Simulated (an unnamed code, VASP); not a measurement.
## Two plane-wave programs on TiO

```xyz
4
Lattice="2.8515 -0.0187 0.0253 -1.4419 2.5007 -0.0140 0.0494 -0.0031 5.6367" Properties=species:S:1:pos:R:3 pbc="T T T"
Ti    0.0807    1.6698    1.4477
Ti    1.5107    0.8216    4.0807
O    -0.0420    0.1701   -0.0483
O     0.1548    0.0583    2.8007
```

Change from the starting cell: kmesh displaced: [4, 4, 1] Gamma-centred.

Alike in both runs: task single point; functional PBEsol; k mesh 4 × 4 × 1; occupations gaussian, width 0.1 eV; no spin polarisation.

```csv
,VASP,unnamed code
version,VASP 6.6.1,unnamed code
potentials or method,"VASP PAW PBE potentials, release 64 (Ti_sv, O), cutoff 520 eV","scalar-relativistic, plane waves, PAW"
valence electrons in the cell,36,36
```

|  | VASP | unnamed code | unnamed code less VASP |
| --- | --- | --- | --- |
| gap on the k mesh at the Fermi level (eV) | none | none | - |
| pressure (GPa) | -8.4 | -9.0 | -0.64 |
| traceless stress, the component that is largest in VASP (GPa) | -2.54 | -2.46 | +0.075 |
| rms of the force components (eV/Å) | 0.988 | 0.977 | -0.0109 |

VASP's potentials were made for PBE, not for PBEsol. Atom by atom the forces differ by 0.012 eV/Å (rms over components). A gap of «none» marks a metal or a gap that the smearing closes.

The k mesh is coarse, so the values compare programs but aren't converged.

Time and hardware:

|  | VASP | unnamed code |
| --- | --- | --- |
| wall time | not given | 1.5 s |
| run on | 1 core | 1 thread |
| processor | Intel Xeon 8259CL | Intel Xeon Platinum 8259CL (Skylake/Cascade Lake) |
| launch command | `mpirun -np 1 vasp_std > vasp.out` | `dft run input.yaml --threads 1 --pin off --max-ram 2560MiB --backend cpu --events-out ev --progress --plain --runs-dir out` |

Each time is that of a single run on a host shared with other jobs, which can slow it. A run may also have computed things that aren't shown. The unnamed code was a development build. These times show the scale of the cost.
